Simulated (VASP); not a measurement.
# Ag (Fm-3m) in VASP: single point with r2SCAN

Aim: the single point of Ag with r2SCAN.

Program: VASP 6.6.1. These are calculated values, not measurements. Logs are shortened: lines on timing, memory, paths and dates and some standing lists are left out, and cuts for length are marked.

## Step 1: The cell of the first run

It takes space group Fm-3m (No. 225, cubic). Conventional cell: a = 4.099 Å, b = 4.099 Å, c = 4.099 Å, α = 90.00°, β = 90.00°, γ = 90.00°. Within 3.8 Å of Ag (site symmetry m-3m) lie 12 Ag at 2.90 Å.

## Step 2: Single point, r2SCAN

The input, POSCAR:

```
Ag
1.0
    0.0000000000      2.0496920000      2.0496920000
    2.0496920000      0.0000000000      2.0496920000
    2.0496920000      2.0496920000      0.0000000000
Ag
1
Direct
    0.0000000000      0.0000000000      0.0000000000
```

The input, INCAR.step1:

```
PREC = Accurate
ENCUT = 550
ISMEAR = -1
SIGMA = 0.0404
LREAL = F
LASPH = T
NELM = 120
NBANDS = 12
GGA = PE
ALGO = Normal
EDIFF = 1E-5
LWAVE = T
LCHARG = F
GGA_COMPAT = F
```

The input, INCAR.step2:

```
PREC = Accurate
ENCUT = 550
EDIFF = 1E-6
ISMEAR = -1
SIGMA = 0.0404
LREAL = F
LASPH = T
NELM = 120
ALGO = Normal
ISIF = 2
LWAVE = F
LCHARG = F
METAGGA = R2SCAN
LMIXTAU = T
NBANDS = 12
ISTART = 1
GGA_COMPAT = F
```

The input, KPOINTS:

```
Automatic mesh
0
Gamma
  14 14 14
```

Potentials or basis: VASP PAW PBE potentials, release 64 (Ag).

Run with:

```bash
cat potpaw_PBE.64/Ag/POTCAR > POTCAR
cp INCAR.step1 INCAR
mpirun -np 1 vasp_std > vasp.out
cp INCAR.step2 INCAR
mpirun -np 1 vasp_std > vasp.out
```

OUTCAR:

```text
PREC = Accurate
   ENCUT = 550
   EDIFF = 1E-6
   ISMEAR = -1
   LREAL = F
   LASPH = T
   NELM = 120
   ISIF = 2
   METAGGA = R2SCAN
   ISTART = 1

 ion  position               nearest neighbor table
   1  0.000  0.000  0.000-

  LATTYP: Found a face centered cubic cell.
 ALAT       =     4.0993840000

  Lattice vectors:

 A1 = (   0.0000000000,   2.0496920000,   2.0496920000)
 A2 = (   2.0496920000,   0.0000000000,   2.0496920000)
 A3 = (   2.0496920000,   2.0496920000,   0.0000000000)

Analysis of symmetry for initial positions (statically):
=====================================================================
 Subroutine PRICEL returns:
 Original cell was already a primitive cell.

 Routine SETGRP: Setting up the symmetry group for a
 face centered cubic supercell.

 Subroutine GETGRP returns: Found 48 space group operations
 (whereof 48 operations were pure point group operations)
 out of a pool of 48 trial point group operations.

The static configuration has the point symmetry O_h .

Analysis of symmetry for dynamics (positions and initial velocities):
=====================================================================
 Subroutine PRICEL returns:
 Original cell was already a primitive cell.

 Routine SETGRP: Setting up the symmetry group for a
 face centered cubic supercell.

 Subroutine GETGRP returns: Found 48 space group operations
 (whereof 48 operations were pure point group operations)
 out of a pool of 48 trial point group operations.

The dynamic configuration has the point symmetry O_h .

 Subroutine INISYM returns: Found 48 space group operations
 (whereof 48 operations are pure point group operations),
 and found     1 'primitive' translations

----------------------------------------------------------------------------------------

                                     Primitive cell

  volume of cell :      17.2225

  direct lattice vectors                    reciprocal lattice vectors
     0.000000000  2.049692000  2.049692000    -0.243939089  0.243939089  0.243939089
     2.049692000  0.000000000  2.049692000     0.243939089 -0.243939089  0.243939089
     2.049692000  2.049692000  0.000000000     0.243939089  0.243939089 -0.243939089

  length of vectors
     2.898702225  2.898702225  2.898702225     0.422514897  0.422514897  0.422514897

  position of ions in fractional coordinates (direct lattice)
     0.000000000  0.000000000  0.000000000

  ion indices of the primitive-cell ions
   primitive index   ion index
                 1           1

----------------------------------------------------------------------------------------

 KPOINTS: Automatic mesh

Automatic generation of k-mesh.
 Grid dimensions read from file:
 generate k-points for:   14   14   14

 Generating k-lattice:

  Cartesian coordinates                     Fractional coordinates (reciprocal lattice)
    -0.017424221  0.017424221  0.017424221     0.071428571  0.000000000  0.000000000
     0.017424221 -0.017424221  0.017424221     0.000000000  0.071428571  0.000000000
     0.017424221  0.017424221 -0.017424221     0.000000000  0.000000000  0.071428571

  Length of vectors
     0.030179635  0.030179635  0.030179635

  Shift w.r.t. Gamma in fractional coordinates (k-lattice)
     0.000000000  0.000000000  0.000000000

 Subroutine IBZKPT returns following result:
 ===========================================

 Found    104 irreducible k-points:

 Following reciprocal coordinates:
            Coordinates               Weight
  0.000000  0.000000  0.000000      1.000000
  0.071429  0.000000  0.000000      8.000000
  0.142857  0.000000  0.000000      8.000000
  0.214286  0.000000  0.000000      8.000000
  0.285714  0.000000  0.000000      8.000000
  0.357143  0.000000  0.000000      8.000000
[... 16 lines left out ...]
  0.214286  0.142857  0.000000     24.000000
  0.285714  0.142857  0.000000     24.000000
 [... further k-points ...]
   k-points           NKPTS =    104   k-points in BZ     NKDIM =    104   number of bands    NBANDS=     12
   number of dos      NEDOS =    301   number of ions     NIONS =      1
   total plane-waves  NPLWV =  13824
   dimension x,y,z NGX =    24 NGY =   24 NGZ =   24
   dimension x,y,z NGXF=    48 NGYF=   48 NGZF=   48
   ions per type =               1
   NGX,Y,Z   is equivalent  to a cutoff of  13.76, 13.76, 13.76 a.u.
   NGXF,Y,Z  is equivalent  to a cutoff of  27.53, 27.53, 27.53 a.u.
 SYSTEM =  unknown system
   PREC   = accura    normal or accurate (medium, high low for compatibility)
   ISTART =      1    job   : 0-new  1-cont  2-samecut
   ICHARG =      0    charge: 1-file 2-atom 10-const
   ISPIN  =      1    spin polarized calculation?
   LNONCOLLINEAR =      F non collinear calculations
   LSORBIT =      F    spin-orbit coupling
   LASPH  =      T    aspherical Exc in radial PAW
   ENCUT  =  550.0 eV  40.42 Ry    6.36 a.u.   5.54  5.54  5.54*2*pi/ulx,y,z
   NELM   =    120;   NELMIN=  2; NELMDL=  0     # of ELM steps
   EDIFF  = 0.1E-05   stopping-criterion for ELM
   LREAL  =      F    real-space projection
   EDIFFG = 0.1E-04   stopping-criterion for IOM
   NSW    =      0    number of steps for IOM
   IBRION =     -1    ionic relax: 0-MD 1-quasi-New 2-CG
   NFREE  =      0    steps in history (QN), initial steepest desc. (CG)
   ISIF   =      2    stress and relaxation
   ISYM   =      2    0-nonsym 1-usesym 2-fastsym
   POTIM  = 0.5000    time-step for ionic-motion
   TEBEG  =    0.0;   TEEND  =   0.0 temperature during run
   PSTRESS=    0.0 pullay stress
   NELECT =      11.0000    total number of electrons
   NUPDOWN=      -1.0000    fix difference up-down
   EMIN   =  10.00;   EMAX   =-10.00  energy-range for DOS
   EFERMI =   0.00;   METHOD = LEGACY
   ISMEAR =    -1;   SIGMA  =   0.04  broadening in eV -4-tet -1-fermi 0-gaus
   EFERMI_NEDOS =   21; number of points for ismear=-14 and -15
   IALGO  =     38    algorithm
   IMIX   =      4    mixing-type and parameters
     AMIX     =   0.40;   BMIX     =  1.00
     AMIX_MAG =   1.60;   BMIX_MAG =  1.00
  volume/ion in A,a.u.               =      17.22       116.22
  Fermi-wavevector in a.u.,A,eV,Ry     =   1.409853  2.664236 27.044097  1.987685
  Thomas-Fermi vector in A             =   2.531866
   LORBIT       =      0    0 simple, 1 ext, 2 COOP (PROOUT), +10 PAW based schemes
   METAGGA = R2SCAN    functional components
   LHFCALC =     F    Hartree Fock is set to
   AEXX    =    0.0000 exact exchange contribution
   IVDW    =     0    specifies the selected vdW correction
   LEPSILON=     F    determine dielectric tensor
   LRPA    =     F    only Hartree local field effects (RPA)
 non-spin polarized calculation
  energy-cutoff  :      550.00
  volume of cell :       17.22
 maximum number of plane-waves:       531
 NGX is ok and might be reduce to    24

 number of electron      10.9999999 magnetization

 Free energy of the ion-electron system (eV)
  ---------------------------------------------------
  ext. energy  EPLUGINS =         0.00000000
  ---------------------------------------------------
  free energy    TOTEN  =       -21.35716212 eV

  energy without entropy =      -21.35538118  energy(sigma->0) =      -21.35627165

 E-fermi :   8.2393     XC(G=0): -12.8988

 val. band max:        8.0192609510   @ k =   0.4286   0.3571   0.0000
 cond. band min:       8.2580494919   @ k =   0.5000   0.0714   0.0000
 fundamental gap:      0.2387885409
 Fermi energy:         8.2392594992

 k-point     1 :       0.0000    0.0000    0.0000
  band No.  band energies     occupation
      1       0.4103      2.00000
      2       3.1905      2.00000
      3       3.1905      2.00000
      4       3.1905      2.00000
      5       4.2169      2.00000
      6       4.2169      2.00000
      7      24.9233      0.00000
      8      28.5886      0.00000
      9      28.5886      0.00000
     10      28.5886      0.00000
     11      33.5205      0.00000
     12      34.5083      0.00000

 k-point     2 :       0.0714    0.0000    0.0000
  band No.  band energies     occupation
      1       0.5733      2.00000
      2       3.1552      2.00000
      3       3.2346      2.00000
      4       3.2346      2.00000
      5       4.2007      2.00000
      6       4.2007      2.00000
      7      24.9221      0.00000
      8      27.2713      0.00000
      9      28.6414      0.00000
     10      28.6414      0.00000
     11      33.3834      0.00000
     12      34.3434      0.00000

 k-point     3 :       0.1429    0.0000    0.0000
  band No.  band energies     occupation
      1       1.0247      2.00000
      2       3.0987      2.00000
      3       3.3356      2.00000
      4       3.3356      2.00000
      5       4.1831      2.00000
      6       4.1831      2.00000
      7      23.8546      0.00000
      8      25.9245      0.00000
      9      28.7380      0.00000
     10      28.7380      0.00000
     11      32.2652      0.00000
     12      33.7193      0.00000
[... 286 lines left out ...]
 k-point    23 :       0.2143    0.1429    0.0000
  band No.  band energies     occupation
      1       1.6943      2.00000
      2       2.7512      2.00000
      3       3.5673      2.00000
      4       3.6357      2.00000
      5       4.0351      2.00000
      6       4.4390      2.00000
      7      23.5063      0.00000
      8      25.4874      0.00000
      9      25.5947      0.00000
     10      27.3377      0.00000
     11      30.5972      0.00000
     12      34.5077      0.00000

 k-point    24 :       0.2857    0.1429    0.0000
  band No.  band energies     occupation
      1       2.0857      2.00000
      2       2.8116      2.00000
      3       3.4255      2.00000
      4       3.6860      2.00000
      5       4.6062      2.00000
      6       4.6155      2.00000
      7      20.6508      0.00000
      8      24.9412      0.00000
      9      25.1668      0.00000
     10      27.3137      0.00000
     11      30.7097      0.00000
     12      34.2513      0.00000

 [... further k-points ...]

------------------------ aborting loop because EDIFF is reached ----------------------------------------

  FORCE on cell =-STRESS in cart. coord.  units (eV):
  Direction    XX          YY          ZZ          XY          YZ          ZX
  --------------------------------------------------------------------------------------
  -------------------------------------------------------------------------------------
  Total        0.0538964      0.0538964      0.0538964     -0.0000000      0.0000000     -0.0000000
  in kB        5.0138869      5.0138869      5.0138869     -0.0000000      0.0000000     -0.0000000
  external PRESSURE =       5.0138869 kB  Pullay stress =       0.0000000 kB

 VOLUME and BASIS-vectors are now :
 -----------------------------------------------------------------------------
  energy-cutoff  :      550.00
  volume of cell :       17.22
      direct lattice vectors                 reciprocal lattice vectors
     0.000000000  2.049692000  2.049692000    -0.243939089  0.243939089  0.243939089
     2.049692000  0.000000000  2.049692000     0.243939089 -0.243939089  0.243939089
     2.049692000  2.049692000  0.000000000     0.243939089  0.243939089 -0.243939089

 POSITION                                       TOTAL-FORCE (eV/Angst)
 -----------------------------------------------------------------------------------
      0.00000      0.00000      0.00000        -0.000000     -0.000000     -0.000000
 -----------------------------------------------------------------------------------
    total drift:                               -0.000000      0.000000     -0.000000

  FREE ENERGIE OF THE ION-ELECTRON SYSTEM (eV)
  ---------------------------------------------------
  free  energy   TOTEN  =       -21.3571621245 eV

  energy  without entropy=      -21.3553811767  energy(sigma->0) =      -21.35627165
```

Run time: 64 s. Hardware: 1 thread of Intel Xeon 8481C, shared host; peak memory 0.16 GiB.

Results:

* Free energy: -21.3572 eV
* Pressure: 0.5 GPa
* Band gap on the k mesh: zero (an odd number of electrons rules out a gap without spin polarisation)

Caveat: the PAW data sets were made with another functional, which shifts forces and pressure a little.

The gap in the log of VASP goes by the Fermi energy; the results here count the filled bands.